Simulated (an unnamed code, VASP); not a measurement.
ZrS2: VASP beside the unnamed code

Contents of INCAR:

```
PREC = Accurate
ENCUT = 500
EDIFF = 1E-6
ISMEAR = 0
SIGMA = 0.05
LREAL = F
LASPH = T
NELM = 120
ALGO = Normal
ISIF = 2
LWAVE = F
LCHARG = T
GGA = PS
LELF = T
LVHAR = T
NBANDS = 33
GGA_COMPAT = F
```

The input KPOINTS:

```
regular mesh
0
Gamma
  9 9 3
```

File POSCAR:

```
ZrS2
1.0
   -3.6273863795      0.0000000000      0.0000000000
   -1.8136931898     -3.1414087540      0.0000000000
   -4.0808096770     -2.3560565655     11.7615759980
Zr S
2 4
Direct
   -0.1875000000     -0.1875000000      0.2500000000
   -0.5625000000     -0.5625000000      0.7500000000
   -0.3218235455     -0.3218235455      0.8735425051
    0.0531764545      0.0531764545      0.3735425051
    0.5718235455      0.5718235455      0.1264574949
    0.1968235455      0.1968235455      0.6264574949
```

Input for the unnamed code:

```yaml
crystal:
  lattice:
    - [-3.6273863795, 0.0, 0.0]
    - [-1.8136931898, -3.141408754, 0.0]
    - [-4.080809677, -2.3560565655, 11.761575998]
  atoms:
    - { symbol: Zr, position: [-0.1875, -0.1875, 0.25] }
    - { symbol: Zr, position: [-0.5625, -0.5625, 0.75] }
    - { symbol: S, position: [-0.3218235455, -0.3218235455, 0.8735425051] }
    - { symbol: S, position: [0.0531764545, 0.0531764545, 0.3735425051] }
    - { symbol: S, position: [0.5718235455, 0.5718235455, 0.1264574949] }
    - { symbol: S, position: [0.1968235455, 0.1968235455, 0.6264574949] }
basis:
  ecutwfc: 420
kpoints:
  mp_grid: { grid: [9, 9, 3] }
hamiltonian:
  xc: pbesol
scf:
  occupations: { method: gaussian, width: 0.05 }
output:
  forces: true
  stress: true
  eigenvalues: true
```

Alike in both runs: task single point; functional PBEsol; k mesh 9 × 9 × 3; occupations gaussian, width 0.05 eV; no spin polarisation.

|  | VASP | unnamed code |
| --- | --- | --- |
| version | VASP 6.6.1 | unnamed code |
| potentials or method | VASP PAW PBE potentials, release 64 (Zr_sv, S) | scalar-relativistic, plane waves, PAW |
| plane-wave cutoff (eV) | 500 | 420 |
| valence electrons in the cell | 48 | 48 |

The unnamed code gave:

| Property | Result |
| --- | --- |
| gap on the k mesh at the Fermi level (eV) | 0.55 |
| least direct gap on the mesh (eV) | 1.27 |
| pressure (GPa) | 0.3 |
| traceless stress, the component that is largest in VASP (GPa) | 0.71 |
| rms of the force components (eV/Å) | 0.088 |

Problem. Which values does VASP return?

Solution. gap on the k mesh at the Fermi level (eV): 0.56; least direct gap on the mesh (eV): 1.27; pressure (GPa): 0.4; traceless stress, the component that is largest in VASP (GPa): 0.74; rms of the force components (eV/Å): 0.084.

VASP's potentials were made for PBE, not for PBEsol. Atom by atom the forces differ by 0.007 eV/Å (rms over components). The functional is the same, so the differences come from potentials, cutoffs and numerics.

Time and hardware:

- unnamed code: 8.6 s of wall time on 2 threads of an Arm Neoverse V1, started by `dft run input.yaml --threads 2 --pin off --max-ram 5120MiB --backend cpu --events-out ev --progress --plain --runs-dir out`.

Each time is that of a single run on a shared host, so it is rough. A run may also have computed things that aren't shown. The unnamed code was a development build.
